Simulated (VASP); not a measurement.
# PbO (P1) in VASP: single point with PBE

Aim: the single point of PbO with PBE.

Everything below comes from runs of VASP 6.6.1. Logs are shortened: lines on timing, memory, paths and dates and some standing lists are left out, and cuts for length are marked.

### Step 1. The cell of the first run

The typed cell holds 4 atoms: a = 4.012 Å, b = 3.796 Å, c = 4.975 Å, α = 86.87°, β = 87.26°, γ = 87.68°.

### Step 2. Single point, PBE (atoms moved at random and the cell strained at random)

File INCAR:

```
SYSTEM = PbO
PREC     = Accurate       ! precision mode
ENCUT    = 520            ! plane-wave cutoff, eV
EDIFF    = 1E-6           ! SCF threshold, eV
ISMEAR   = 0              ! smearing method
SIGMA    = 0.02           ! smearing width, eV
LREAL    = .False.        ! projectors in reciprocal space
LASPH    = .True.         ! aspherical terms in the spheres
NELM     = 80             ! most SCF steps
ALGO     = Normal         ! electronic algorithm
ISIF     = 2              ! what is computed and relaxed
LWAVE    = .False.        ! write WAVECAR
LCHARG   = .True.         ! write CHGCAR
GGA      = PE             ! functional
LELF     = .True.         ! ELF
LVHAR    = .True.       
NBANDS   = 28             ! bands
```

File KPOINTS:

```
regular mesh
0
Gamma
  8 8 6
  0 0 0
```

File POSCAR:

```
PbO
1.0
    4.0105272960      0.0777790080      0.0939548160
    0.0777790080      3.7937635200      0.1047651840
    0.1187200800      0.1323799200      4.9718302200
Pb O
2 2
Direct
    0.0014769525      0.4915458937      0.2331107527
    0.4958786232      0.0057845209      0.7698044205
   -0.0033740942      0.0020833333     -0.0015690960
    0.5060185185      0.5005862520     -0.0013460773
```

Potentials or basis: VASP PAW PBE potentials, release 64 (Pb_d, O).

Started as:

```console
> cat potpaw_PBE.64/Pb_d/POTCAR potpaw_PBE.64/O/POTCAR > POTCAR
> mpirun -np 1 vasp_std > vasp.out
```

OUTCAR:

```text
SYSTEM = PbO
   PREC = Accurate
   ENCUT = 520
   EDIFF = 1E-6
   ISMEAR = 0
   LREAL = .False.
   LASPH = .True.
   NELM = 80
   ISIF = 2
   GGA = PE

 ion  position               nearest neighbor table
   1  0.001  0.492  0.233-   3 2.21   3 2.25   4 2.29   4 2.35   2 3.52   2 3.53   2 3.59   2 3.73
                             2 3.75   2 3.76   2 3.85   2 4.03
   2  0.496  0.006  0.770-   4 2.18   4 2.25   3 2.26   3 2.35   1 3.52   1 3.53   1 3.59   1 3.73
                             1 3.75   1 3.76   1 3.85   1 4.03
   3  0.997  0.002  0.998-   1 2.21   1 2.25   2 2.26   2 2.35
   4  0.506  0.501  0.999-   2 2.18   2 2.25   1 2.29   1 2.35

  LATTYP: Found a triclinic cell.
 ALAT       =     3.7960067128
 B/A-ratio  =     1.4253539308
 C/A-ratio  =     1.3105901504
 COS(alpha) =     0.0029263955
 COS(beta)  =     0.0546633618
 COS(gamma) =     0.6715466875

  Lattice vectors:

 A1 = (   0.0777790080,   3.7937635200,   0.1047651840)
 A2 = (  -3.9327482880,   3.7159845120,   0.0108103680)
 A3 = (   0.1187200800,   0.1323799200,   4.9718302200)

Analysis of symmetry for initial positions (statically):
=====================================================================
 Subroutine PRICEL returns:
 Original cell was already a primitive cell.

 Routine SETGRP: Setting up the symmetry group for a
 triclinic supercell.

 Subroutine GETGRP returns: Found  1 space group operations
 (whereof  1 operations were pure point group operations)
 out of a pool of  2 trial point group operations.

The static configuration has the point symmetry C_1 .

Analysis of symmetry for dynamics (positions and initial velocities):
=====================================================================
 Subroutine PRICEL returns:
 Original cell was already a primitive cell.

 Routine SETGRP: Setting up the symmetry group for a
 triclinic supercell.

 Subroutine GETGRP returns: Found  1 space group operations
 (whereof  1 operations were pure point group operations)
 out of a pool of  2 trial point group operations.

The dynamic configuration has the point symmetry C_1 .

 Subroutine INISYM returns: Found  1 space group operations
 (whereof  1 operations are pure point group operations),
 and found     1 'primitive' translations

----------------------------------------------------------------------------------------

                                     Primitive cell

  volume of cell :      75.5203

  direct lattice vectors                    reciprocal lattice vectors
     4.010527296  0.077779008  0.093954816     0.249576406 -0.004955838 -0.005827568
     0.077779008  3.793763520  0.104765184    -0.004955838  0.263882857 -0.006907805
     0.118720080  0.132379920  4.971830220    -0.004611925 -0.005466822  0.201388861

  length of vectors
     4.012381621  3.796006713  4.975009009     0.249693619  0.264019773  0.201515829

  position of ions in fractional coordinates (direct lattice)
     0.001476952  0.491545894  0.233110753
     0.495878623  0.005784521  0.769804421
     0.996625906  0.002083333  0.998430904
     0.506018518  0.500586252  0.998653923

  ion indices of the primitive-cell ions
   primitive index   ion index
                 1           1
                 2           2
                 3           3
                 4           4

----------------------------------------------------------------------------------------

 KPOINTS: regular mesh

Automatic generation of k-mesh.
 Grid dimensions read from file:
 generate k-points for:    8    8    6

 Generating k-lattice:

  Cartesian coordinates                     Fractional coordinates (reciprocal lattice)
     0.031197051 -0.000619480 -0.000728446     0.125000000  0.000000000  0.000000000
    -0.000619480  0.032985357 -0.000863476    -0.000000000  0.125000000 -0.000000000
    -0.000768654 -0.000911137  0.033564810     0.000000000  0.000000000  0.166666667

  Length of vectors
     0.031211702  0.033002472  0.033585972

  Shift w.r.t. Gamma in fractional coordinates (k-lattice)
     0.000000000  0.000000000  0.000000000

 Subroutine IBZKPT returns following result:
 ===========================================

 Found    196 irreducible k-points:

 Following reciprocal coordinates:
            Coordinates               Weight
  0.000000  0.000000  0.000000      1.000000
  0.125000 -0.000000 -0.000000      2.000000
  0.250000 -0.000000 -0.000000      2.000000
  0.375000 -0.000000  0.000000      2.000000
  0.500000 -0.000000 -0.000000      1.000000
  0.000000  0.125000 -0.000000      2.000000
[... 16 lines left out ...]
  0.125000  0.375000 -0.000000      2.000000
  0.250000  0.375000  0.000000      2.000000
 [... further k-points ...]
   k-points           NKPTS =    196   k-points in BZ     NKDIM =    196   number of bands    NBANDS=     28
   number of dos      NEDOS =    301   number of ions     NIONS =      4
   total plane-waves  NPLWV =  33600
   dimension x,y,z NGX =    30 NGY =   28 NGZ =   40
   dimension x,y,z NGXF=    60 NGYF=   56 NGZF=   80
   ions per type =               2   2
   NGX,Y,Z   is equivalent  to a cutoff of  12.43, 12.26, 13.37 a.u.
   NGXF,Y,Z  is equivalent  to a cutoff of  24.86, 24.53, 26.73 a.u.
 SYSTEM =  PbO
   PREC   = accura    normal or accurate (medium, high low for compatibility)
   ISTART =      0    job   : 0-new  1-cont  2-samecut
   ICHARG =      2    charge: 1-file 2-atom 10-const
   ISPIN  =      1    spin polarized calculation?
   LNONCOLLINEAR =      F non collinear calculations
   LSORBIT =      F    spin-orbit coupling
   LASPH  =      T    aspherical Exc in radial PAW
   ENCUT  =  520.0 eV  38.22 Ry    6.18 a.u.   7.46  7.06  9.25*2*pi/ulx,y,z
   NELM   =     80;   NELMIN=  2; NELMDL= -5     # of ELM steps
   EDIFF  = 0.1E-05   stopping-criterion for ELM
   LREAL  =      F    real-space projection
   EDIFFG = 0.1E-04   stopping-criterion for IOM
   NSW    =      0    number of steps for IOM
   IBRION =     -1    ionic relax: 0-MD 1-quasi-New 2-CG
   NFREE  =      0    steps in history (QN), initial steepest desc. (CG)
   ISIF   =      2    stress and relaxation
   ISYM   =      2    0-nonsym 1-usesym 2-fastsym
   POTIM  = 0.5000    time-step for ionic-motion
   TEBEG  =    0.0;   TEEND  =   0.0 temperature during run
   PSTRESS=    0.0 pullay stress
   NELECT =      40.0000    total number of electrons
   NUPDOWN=      -1.0000    fix difference up-down
   EMIN   =  10.00;   EMAX   =-10.00  energy-range for DOS
   EFERMI =   0.00;   METHOD = LEGACY
   ISMEAR =     0;   SIGMA  =   0.02  broadening in eV -4-tet -1-fermi 0-gaus
   EFERMI_NEDOS =   21; number of points for ismear=-14 and -15
   IALGO  =     38    algorithm
   IMIX   =      4    mixing-type and parameters
     AMIX     =   0.40;   BMIX     =  1.00
     AMIX_MAG =   1.60;   BMIX_MAG =  1.00
  volume/ion in A,a.u.               =      18.88       127.41
  Fermi-wavevector in a.u.,A,eV,Ry     =   1.324566  2.503067 23.871086  1.754475
  Thomas-Fermi vector in A             =   2.454091
   LORBIT       =      0    0 simple, 1 ext, 2 COOP (PROOUT), +10 PAW based schemes
   GGA     = PE    functional components
   LHFCALC =     F    Hartree Fock is set to
   AEXX    =    0.0000 exact exchange contribution
   IVDW    =     0    specifies the selected vdW correction
   LEPSILON=     F    determine dielectric tensor
   LRPA    =     F    only Hartree local field effects (RPA)
 non-spin polarized calculation
 Gauss-broadening in eV      SIGMA  =   0.02
  energy-cutoff  :      520.00
  volume of cell :       75.52
 maximum number of plane-waves:      2056
 NGX is ok and might be reduce to    30

 number of electron      39.9999998 magnetization

 Free energy of the ion-electron system (eV)
  ---------------------------------------------------
  ext. energy  EPLUGINS =         0.00000000
  ---------------------------------------------------
  free energy    TOTEN  =       -21.06726396 eV

  energy without entropy =      -21.06726396  energy(sigma->0) =      -21.06726396

 E-fermi :   5.9846     XC(G=0): -10.0720

 val. band max:        5.8866739342   @ k =   0.0000   0.1250  -0.0000
 cond. band min:       7.1098866782   @ k =   0.5000   0.5000   0.0000
 fundamental gap:      1.2232127441
 Fermi energy:         5.9846365714

 k-point     1 :       0.0000    0.0000    0.0000
  band No.  band energies     occupation
      1     -13.3106      2.00000
      2     -12.6131      2.00000
      3     -10.3915      2.00000
      4     -10.3421      2.00000
      5     -10.2835      2.00000
      6     -10.2619      2.00000
[... 20 lines left out ...]
     27      13.5060      0.00000
     28      14.5375      0.00000

 k-point     2 :       0.1250   -0.0000   -0.0000
  band No.  band energies     occupation
      1     -13.2711      2.00000
      2     -12.6280      2.00000
      3     -10.3807      2.00000
      4     -10.3331      2.00000
      5     -10.2706      2.00000
      6     -10.2490      2.00000
[... 20 lines left out ...]
     27      14.2525      0.00000
     28      14.8738      0.00000

 k-point     3 :       0.2500   -0.0000   -0.0000
  band No.  band energies     occupation
      1     -13.1655      2.00000
      2     -12.6752      2.00000
      3     -10.3523      2.00000
      4     -10.3076      2.00000
      5     -10.2362      2.00000
      6     -10.2197      2.00000
[... 20 lines left out ...]
     27      14.6419      0.00000
     28      16.4622      0.00000

 k-point     4 :       0.3750   -0.0000    0.0000
  band No.  band energies     occupation
      1     -13.0268      2.00000
      2     -12.7568      2.00000
      3     -10.3150      2.00000
      4     -10.2730      2.00000
      5     -10.2309      2.00000
      6     -10.2184      2.00000
[... 578 lines left out ...]
     27      14.2666      0.00000
     28      16.2332      0.00000

 k-point    23 :       0.1250    0.3750   -0.0000
  band No.  band energies     occupation
      1     -13.0130      2.00000
      2     -12.7318      2.00000
      3     -10.3081      2.00000
      4     -10.2536      2.00000
      5     -10.2126      2.00000
      6     -10.1999      2.00000
[... 20 lines left out ...]
     27      14.7243      0.00000
     28      15.1916      0.00000

 k-point    24 :       0.2500    0.3750    0.0000
  band No.  band energies     occupation
      1     -12.9834      2.00000
      2     -12.7214      2.00000
      3     -10.2789      2.00000
      4     -10.2476      2.00000
      5     -10.2091      2.00000
      6     -10.1742      2.00000
[... 20 lines left out ...]
     27      14.2188      0.00000
     28      14.9843      0.00000

 [... further k-points ...]
[... 5 lines left out ...]
  --------------------------------------------------------------------------------------
  -------------------------------------------------------------------------------------
  Total        4.6479900      7.3299115      4.9630455     -1.0970028     -1.0833216     -1.0299999
  in kB       98.6080100    155.5054952    105.2919732    -23.2731272    -22.9828770    -21.8516484
  external PRESSURE =     119.8018261 kB  Pullay stress =       0.0000000 kB

 VOLUME and BASIS-vectors are now :
 -----------------------------------------------------------------------------
  energy-cutoff  :      520.00
  volume of cell :       75.52
      direct lattice vectors                 reciprocal lattice vectors
     4.010527296  0.077779008  0.093954816     0.249576406 -0.004955838 -0.005827568
     0.077779008  3.793763520  0.104765184    -0.004955838  0.263882857 -0.006907805
     0.118720080  0.132379920  4.971830220    -0.004611925 -0.005466822  0.201388861

 POSITION                                       TOTAL-FORCE (eV/Angst)
 -----------------------------------------------------------------------------------
      0.07183      1.89578      1.21062        -0.305347     -0.240282      1.486098
      2.08058      0.16242      3.87453         0.404660      0.419761     -1.795645
      4.11569      0.21759      5.05789        -0.121005      0.183284     -0.452954
      2.18690      2.07067      5.06512         0.021692     -0.362763      0.762501
 -----------------------------------------------------------------------------------
    total drift:                               -0.000034      0.000126     -0.000160

  FREE ENERGIE OF THE ION-ELECTRON SYSTEM (eV)
  ---------------------------------------------------
  free  energy   TOTEN  =       -21.0672639616 eV

  energy  without entropy=      -21.0672639616  energy(sigma->0) =      -21.06726396
```

Wall time 4 min (1 thread of Intel Xeon Platinum 8559C (Emerald Rapids), shared host); peak memory 0.42 GiB.

Results:

```
Free energy            : -21.0673 eV
Pressure               : 12.0 GPa
Largest force          : 1.888 eV/Å
Band gap on the k mesh : 1.22 eV (least direct gap 2.34 eV)
```

Forces in eV/Å, atoms in the order of the input:
```
Pb  -0.305 -0.240  1.486
Pb   0.405  0.420 -1.796
O   -0.121  0.183 -0.453
O    0.022 -0.363  0.763
```

Caveat: the cell differs from its parent crystal (atoms moved at random and the cell strained at random); the stress differs along the axes, from 10 to 16 GPa; spin-orbit coupling is left out, which moves the levels of the heavy elements; forces of over 1 eV/Å act on the atoms, so gaps and moduli don't describe the material at rest.
